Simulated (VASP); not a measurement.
# Hg (C2/m) in VASP: a series of runs

Aim: see how the results for Hg move with the level of theory and the settings. Levels: PBEsol, LDA. Tasks: single point.

Program: VASP 6.6.1. These are calculated values, not measurements. Logs are shortened: lines on timing, memory, paths and dates and some standing lists are left out, and cuts for length are marked.

## (1) The cell of the first run

The structure is monoclinic, space group C2/m (No. 12). Conventional cell: a = 4.249 Å, b = 5.345 Å, c = 3.583 Å, α = 90.00°, β = 126.18°, γ = 90.00°. Hg (site symmetry 2/m) has 14 Hg at 3.41 to 4.25 Å within 4.5 Å.

## (2) Single point, PBEsol

INCAR reads:

```
PREC = Accurate
ENCUT = 500
EDIFF = 1E-6
ISMEAR = 0
SIGMA = 0.05
LREAL = F
LASPH = T
NELM = 120
ALGO = Normal
ISIF = 2
LWAVE = F
LCHARG = F
GGA = PS
NBANDS = 12
GGA_COMPAT = F
```

KPOINTS reads:

```
Automatic mesh
0
Gamma
  9 9 9
```

POSCAR reads:

```
Hg
1.0
    2.1243184900     -2.6725825000      0.0000000000
    2.1243184900      2.6725825000      0.0000000000
   -2.1151288100      0.0000000000      2.8921990000
Hg
1
Direct
    0.0000000000      0.0000000000      0.0000000000
```

Potentials or basis: VASP PAW PBE potentials, release 64 (Hg).

Command:

```
cat potpaw_PBE.64/Hg/POTCAR > POTCAR
mpirun -np 1 vasp_std > vasp.out
```

OUTCAR:

```text
PREC = Accurate
   ENCUT = 500
   EDIFF = 1E-6
   ISMEAR = 0
   LREAL = F
   LASPH = T
   NELM = 120
   ISIF = 2
   GGA = PS

 ion  position               nearest neighbor table
   1  0.000  0.000  0.000-

  LATTYP: Found a base centered monoclinic cell.
 ALAT       =     4.2486369800
 B/A-ratio  =     1.2580893649
 C/A-ratio  =     0.8433521462
 COS(beta)  =    -0.5903074189

  Lattice vectors:

 A1 = (   2.1243184900,  -2.6725825000,   0.0000000000)
 A2 = (   2.1243184900,   2.6725825000,   0.0000000000)
 A3 = (  -2.1151288100,   0.0000000000,   2.8921990000)

Analysis of symmetry for initial positions (statically):
=====================================================================
 Subroutine PRICEL returns:
 Original cell was already a primitive cell.

 Routine SETGRP: Setting up the symmetry group for a
 base centered monoclinic supercell.

 Subroutine GETGRP returns: Found  4 space group operations
 (whereof  4 operations were pure point group operations)
 out of a pool of  4 trial point group operations.

The static configuration has the point symmetry C_2h.

Analysis of symmetry for dynamics (positions and initial velocities):
=====================================================================
 Subroutine PRICEL returns:
 Original cell was already a primitive cell.

 Routine SETGRP: Setting up the symmetry group for a
 base centered monoclinic supercell.

 Subroutine GETGRP returns: Found  4 space group operations
 (whereof  4 operations were pure point group operations)
 out of a pool of  4 trial point group operations.

The dynamic configuration has the point symmetry C_2h.

 Subroutine INISYM returns: Found  4 space group operations
 (whereof  4 operations are pure point group operations),
 and found     1 'primitive' translations

----------------------------------------------------------------------------------------

                                     Primitive cell

  volume of cell :      32.8404

  direct lattice vectors                    reciprocal lattice vectors
     2.124318490 -2.672582500  0.000000000     0.235369603 -0.187084964  0.172130973
     2.124318490  2.672582500  0.000000000     0.235369603  0.187084964  0.172130973
    -2.115128810  0.000000000  2.892199000     0.000000000  0.000000000  0.345757674

  length of vectors
[... 80 lines left out ...]
   EDIFF  = 0.1E-05   stopping-criterion for ELM
   LREAL  =      F    real-space projection
   EDIFFG = 0.1E-04   stopping-criterion for IOM
   NSW    =      0    number of steps for IOM
   IBRION =     -1    ionic relax: 0-MD 1-quasi-New 2-CG
   NFREE  =      0    steps in history (QN), initial steepest desc. (CG)
   ISIF   =      2    stress and relaxation
   ISYM   =      2    0-nonsym 1-usesym 2-fastsym
   POTIM  = 0.5000    time-step for ionic-motion
   TEBEG  =    0.0;   TEEND  =   0.0 temperature during run
   PSTRESS=    0.0 pullay stress
   NELECT =      12.0000    total number of electrons
   NUPDOWN=      -1.0000    fix difference up-down
   EMIN   =  10.00;   EMAX   =-10.00  energy-range for DOS
   EFERMI =   0.00;   METHOD = LEGACY
   ISMEAR =     0;   SIGMA  =   0.05  broadening in eV -4-tet -1-fermi 0-gaus
   EFERMI_NEDOS =   21; number of points for ismear=-14 and -15
   IALGO  =     38    algorithm
   IMIX   =      4    mixing-type and parameters
     AMIX     =   0.40;   BMIX     =  1.00
     AMIX_MAG =   1.60;   BMIX_MAG =  1.00
  volume/ion in A,a.u.               =      32.84       221.62
  Fermi-wavevector in a.u.,A,eV,Ry     =   1.170395  2.211725 18.637577  1.369823
  Thomas-Fermi vector in A             =   2.306854
   LORBIT       =      0    0 simple, 1 ext, 2 COOP (PROOUT), +10 PAW based schemes
   GGA     = PS    functional components
   LHFCALC =     F    Hartree Fock is set to
   AEXX    =    0.0000 exact exchange contribution
   IVDW    =     0    specifies the selected vdW correction
   LEPSILON=     F    determine dielectric tensor
   LRPA    =     F    only Hartree local field effects (RPA)
 non-spin polarized calculation
 Gauss-broadening in eV      SIGMA  =   0.05
  energy-cutoff  :      500.00
  volume of cell :       32.84
 maximum number of plane-waves:       848
 NGX is ok and might be reduce to    28

 number of electron      11.9999998 magnetization

 Free energy of the ion-electron system (eV)
  ---------------------------------------------------
  ext. energy  EPLUGINS =         0.00000000
  ---------------------------------------------------
  free energy    TOTEN  =        -0.41827455 eV

  energy without entropy =       -0.41763365  energy(sigma->0) =       -0.41795410

 E-fermi :   0.3813     XC(G=0):  -9.3086

 val. band max:        0.3672766706   @ k =   0.4444  -0.0000   0.4444
 cond. band min:       0.4110809155   @ k =   0.4444   0.1111  -0.0000
 fundamental gap:      0.0438042449
 Fermi energy:         0.3813356344

 k-point     1 :       0.0000    0.0000    0.0000
  band No.  band energies     occupation
      1      -6.4073      2.00000
      2      -5.9818      2.00000
      3      -5.7625      2.00000
      4      -5.7361      2.00000
      5      -5.4227      2.00000
      6      -5.3036      2.00000
      7      12.2053      0.00000
      8      12.3926      0.00000
      9      12.7652      0.00000
     10      13.8500      0.00000
     11      14.1327      0.00000
     12      16.2778      0.00000
[... 331 lines left out ...]
 k-point    24 :       0.4444    0.4444    0.0000
  band No.  band energies     occupation
      1      -6.1141      2.00000
      2      -6.0238      2.00000
      3      -5.3940      2.00000
      4      -5.3580      2.00000
      5      -5.0139      2.00000
      6      -0.6617      2.00000
      7       0.8446      0.00000
      8       5.9177      0.00000
      9       7.9559      0.00000
     10      11.6715      0.00000
     11      13.4453      0.00000
     12      17.6436      0.00000

 [... further k-points ...]
[... 5 lines left out ...]
  --------------------------------------------------------------------------------------
  -------------------------------------------------------------------------------------
  Total       -0.6883590     -0.6046607     -0.6353361      0.0000000      0.0000000      0.0028050
  in kB      -33.5827817    -29.4994133    -30.9959676      0.0000000      0.0000000      0.1368457
  external PRESSURE =     -31.3593875 kB  Pullay stress =       0.0000000 kB

 VOLUME and BASIS-vectors are now :
 -----------------------------------------------------------------------------
  energy-cutoff  :      500.00
  volume of cell :       32.84
      direct lattice vectors                 reciprocal lattice vectors
     2.124318490 -2.672582500  0.000000000     0.235369603 -0.187084964  0.172130973
     2.124318490  2.672582500  0.000000000     0.235369603  0.187084964  0.172130973
    -2.115128810  0.000000000  2.892199000     0.000000000  0.000000000  0.345757674

 POSITION                                       TOTAL-FORCE (eV/Angst)
 -----------------------------------------------------------------------------------
      0.00000      0.00000      0.00000         0.000000      0.000000      0.000000
 -----------------------------------------------------------------------------------
    total drift:                               -0.000000      0.000000     -0.000000

  FREE ENERGIE OF THE ION-ELECTRON SYSTEM (eV)
  ---------------------------------------------------
  free  energy   TOTEN  =        -0.4182745536 eV

  energy  without entropy=       -0.4176336478  energy(sigma->0) =       -0.41795410
```

OSZICAR:

```text
N       E                     dE             d eps       ncg     rms          rms(c)
DAV:   1     0.705905190535E+02    0.70591E+02   -0.60346E+03  5072   0.882E+02
DAV:   2     0.939733308368E+00   -0.69651E+02   -0.64996E+02  5524   0.213E+02
DAV:   3    -0.433553312707E+00   -0.13733E+01   -0.13724E+01  5652   0.332E+01
DAV:   4    -0.434985080929E+00   -0.14318E-02   -0.14317E-02  5448   0.118E+00
DAV:   5    -0.434987490421E+00   -0.24095E-05   -0.24095E-05  5656   0.455E-02    0.118E+00
DAV:   6    -0.419103062921E+00    0.15884E-01   -0.41248E-02  5756   0.216E+00    0.108E+00
DAV:   7    -0.418198567267E+00    0.90450E-03   -0.40507E-03  5572   0.553E-01    0.613E-01
DAV:   8    -0.418255032533E+00   -0.56465E-04   -0.45670E-04  5152   0.250E-01    0.220E-02
DAV:   9    -0.418272461189E+00   -0.17429E-04   -0.14492E-05  5624   0.323E-02    0.746E-03
DAV:  10    -0.418274570799E+00   -0.21096E-05   -0.32728E-06  5208   0.196E-02    0.112E-03
DAV:  11    -0.418274553621E+00    0.17178E-07   -0.16413E-08  2680   0.964E-04
   1 F= -.41827455E+00 E0= -.41795410E+00  d E =-.640906E-03
```

stdout:

```text
POSCAR found type information on POSCAR Hg
 POSCAR found :  1 types and       1 ions
 scaLAPACK will be used
 -----------------------------------------------------------------------------
|                                                                             |
|                                                                             |
|     You enforced a specific xc type in the INCAR file but a different       |
|     I HOPE YOU KNOW WHAT YOU ARE DOING!                                     |
|                                                                             |
 -----------------------------------------------------------------------------

 LDA part: xc-table for (Slater+PW92), standard interpolation
 POSCAR, INCAR and KPOINTS ok, starting setup
 FFT: planning ... GRIDC
 FFT: planning ... GRID_SOFT
 FFT: planning ... GRID
 WAVECAR not read
 entering main loop
```

Wall time 48 s (1 thread of Intel Xeon 8481C, shared host); peak memory 0.21 GiB.

What came out:

* Free energy: -0.4183 eV
* Pressure: -3.1 GPa
* Band gap on the k mesh: zero (bands 6 and 7 overlap by 0.60 eV)

Levels at points of the mesh, in eV from the Fermi level:
```csv
k point,band 3,band 4,band 5,band 6,band 7,band 8,band 9,band 10
"(0.00, 0.00, 0.00)",-6.14,-6.12,-5.80,-5.68,11.82,12.01,12.38,13.47
```

Caveat: the cell stands under tension; the PAW data sets were made with another functional, which shifts forces and pressure a little; spin-orbit coupling is left out, which moves the levels of the heavy elements.

## (3) Single point, LDA

INCAR reads:

```
PREC     = Accurate       # precision mode
ENCUT    = 500            # plane-wave cutoff, eV
EDIFF    = 1E-6           # SCF threshold, eV
ISMEAR   = 0              # smearing method
SIGMA    = 0.05           # smearing width, eV
LREAL    = False          # projectors in reciprocal space
LASPH    = True           # aspherical terms in the spheres
NELM     = 120            # most SCF steps
ALGO     = Normal         # electronic algorithm
ISIF     = 2              # what is computed and relaxed
LWAVE    = False          # write WAVECAR
LCHARG   = False          # write CHGCAR
NBANDS   = 12             # bands
GGA_COMPAT= False
```

KPOINTS reads:

```
regular mesh
0
Gamma
  9 9 9
```

POSCAR is that of step 2.

Potentials or basis: VASP PAW LDA potentials, release 64 (Hg).

Command:

```
cat potpaw_LDA.64/Hg/POTCAR > POTCAR
mpirun -np 1 vasp_std > vasp.out
```

It took 42 s on 1 thread of Intel Xeon (Emerald Rapids), shared host; peak memory 0.2 GiB.

It converged, with:

- Free energy: -0.6981 eV
- Pressure: -4.6 GPa
- Band gap on the k mesh: zero (bands 6 and 7 overlap by 0.61 eV)

Stress tensor (GPa, compression positive):
```
-4.87  0.00  0.02
 0.00 -4.55  0.00
 0.02  0.00 -4.46
```

Levels at points of the mesh, in eV from the Fermi level:
```csv
k point,band 2,band 3,band 4,band 5,band 6,band 7,band 8,band 9,band 10,band 11
"(0.00, 0.00, 0.00)",-6.36,-6.14,-6.11,-5.79,-5.67,11.78,11.97,12.35,13.50,13.77
```

Caveat: the cell stands under tension; spin-orbit coupling is left out, which moves the levels of the heavy elements.

The gap in the log of VASP goes by the Fermi energy; the results here count the filled bands.